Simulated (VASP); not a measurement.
Set up this calculation in VASP 6.6.1, as the native input.

```yaml
Task: single point
Functional: PBEsol
Potentials_or_basis: VASP PAW PBE potentials, release 64 (S, Li_sv)
Cutoff: 750 eV
k_mesh: 8 × 8 × 8
Occupations: fermi-dirac, width 0.05 eV
Spin: no spin polarisation
Dipole_correction: no
Further_INCAR_settings: ALGO = Normal; EDIFF = 1e-06; NBANDS = 13
```

The structure of Li2S lies in POSCAR:

```
Li2S
1.0
    0.0000000000      2.8060560982      2.8060560982
    2.8060560982      0.0000000000      2.8060560982
    2.8060560982      2.8060560982      0.0000000000
S Li
1 2
Direct
    0.0000000000      0.0000000000      0.0000000000
    0.7500000000      0.7500000000      0.7500000000
    0.2500000000      0.2500000000      0.2500000000
```

This cell differs from its parent crystal: volume scaled by 0.96.

These files were run (other wordings do the same):

INCAR

```
SYSTEM = Li2S
  ALGO = Normal
  EDIFF = 1E-6
  ENCUT = 750
  GGA = PS
  GGA_COMPAT = .False.
  ISIF = 2
  ISMEAR = -1
  LASPH = .True.
  LCHARG = .False.
  LREAL = .False.
  LWAVE = .False.
  NBANDS = 13
  NELM = 120
  PREC = Accurate
  SIGMA = 0.05
```

KPOINTS

```
k-points
0
Gamma
  8 8 8
  0 0 0
```

Potentials or basis: VASP PAW PBE potentials, release 64 (S, Li_sv).

The run is started by

```console
$ cat potpaw_PBE.64/S/POTCAR potpaw_PBE.64/Li_sv/POTCAR > POTCAR
$ mpirun -np 1 vasp_std > vasp.out
```

Results of the run:

```json
{
  "Pressure": "1.0 GPa",
  "Band gap on the k mesh": "3.19 eV, indirect (least direct gap 4.33 eV)"
}
```

Caveat: the PAW data sets were made with another functional, which shifts forces and pressure a little.

Wall time 11 s on 1 thread of Intel(R) Xeon(R) 6975P-C (Granite Rapids), on a shared host, peak memory 0.2 GiB.
